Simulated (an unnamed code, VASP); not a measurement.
Two plane-wave programs on BeZn3Te

Contents of INCAR:

```
SYSTEM = BeZn3Te
PREC = Accurate
ENCUT = 600
EDIFF = 1E-6
ISMEAR = 0
SIGMA = 0.2
LREAL = .False.
LASPH = .True.
NELM = 80
ALGO = Fast
ISIF = 3
LWAVE = .False.
LCHARG = .False.
GGA = PE
IBRION = 2
NSW = 36
EDIFFG = -0.08
```

File KPOINTS:

```
Automatic mesh
0
Gamma
  4 4 2
  0 0 0
```

Contents of POSCAR:

```
BeZn3Te
1.0
    3.9700000000      0.0000000000      0.0000000000
    0.0000000000      3.9700000000      0.0000000000
    0.0000000000      0.0000000000     10.3400000000
Be Zn Te
2 6 2
Direct
    0.5000000000      0.5000000000      0.0000000000
    0.0000000000      0.0000000000      0.0000000000
    0.0000000000      0.0000000000      0.6820000000
    0.0000000000      0.0000000000      0.3180000000
    0.5000000000      0.5000000000      0.6820000000
    0.5000000000      0.5000000000      0.3180000000
    0.5000000000      0.0000000000      0.5000000000
    0.0000000000      0.5000000000      0.5000000000
    0.5000000000      0.0000000000      0.8610000000
    0.0000000000      0.5000000000      0.1390000000
```

Input for the unnamed code:

```yaml
crystal:
  lattice:
    - [3.97, 0.0, 0.0]
    - [0.0, 3.97, 0.0]
    - [0.0, 0.0, 10.34]
  atoms:
    - { symbol: Be, position: [0.5, 0.5, 0.0] }
    - { symbol: Be, position: [0.0, 0.0, 0.0] }
    - { symbol: Zn, position: [0.0, 0.0, 0.682] }
    - { symbol: Zn, position: [0.0, 0.0, 0.318] }
    - { symbol: Zn, position: [0.5, 0.5, 0.682] }
    - { symbol: Zn, position: [0.5, 0.5, 0.318] }
    - { symbol: Zn, position: [0.5, 0.0, 0.5] }
    - { symbol: Zn, position: [0.0, 0.5, 0.5] }
    - { symbol: Te, position: [0.5, 0.0, 0.861] }
    - { symbol: Te, position: [0.0, 0.5, 0.139] }
basis:
  ecutwfc: 420
kpoints:
  mp_grid: { grid: [4, 4, 2] }
hamiltonian:
  xc: pbe
scf:
  occupations: { method: gaussian, width: 0.2 }
  lower_state_search: "off"
output:
  forces: true
  stress: true
  eigenvalues: true
relax:
  adjacent_minimum: "off"
  f_tol: 0.08
  max_steps: 16
  cell: { stress_tol: 0.8 }
```

Alike in both runs: task relaxation of cell and atoms; functional PBE; k mesh 4 × 4 × 2; occupations gaussian, width 0.2 eV; no spin polarisation.

|  | VASP | unnamed code |
| --- | --- | --- |
| version | VASP 6.6.1 | unnamed code |
| potentials or method | VASP PAW PBE potentials, release 64 (Be, Zn, Te), cutoff 600 eV | scalar-relativistic, plane waves, PAW |
| valence electrons in the cell | 88 | 108 |

```tsv
	VASP	unnamed code	unnamed code less VASP
gap on the k mesh at the Fermi level, each at its own relaxed structure (eV)	none	none	-
relaxed volume (Å³/atom)	21.37	21.33	-0.034
relaxed length of the cell vector where the two differ most in proportion (Å)	14.630	13.912	-0.7175
```

A gap of «none» marks a metal or a gap that the smearing closes. VASP's potentials hold 88 valence electrons a cell and the unnamed code's 108, so a difference there can come from the potentials and not from the codes.

The k mesh is coarse, so the values compare programs but aren't converged. Neither program's run includes spin-orbit coupling. Noted on VASP's run: the volume moved by over 15 %.

Cost of the runs:

- unnamed code: 52 s of wall time on 1 thread of an AMD EPYC 9R45 (Zen 5), started by `dft run input.yaml --threads 1 --pin off --max-ram 2560MiB --backend cpu --events-out ev --progress --plain --runs-dir out`.

Each time is that of a single run on a host shared with other jobs, which can slow it. The unnamed code's time covers its whole relaxation, of 15 steps. The unnamed code was a development build.
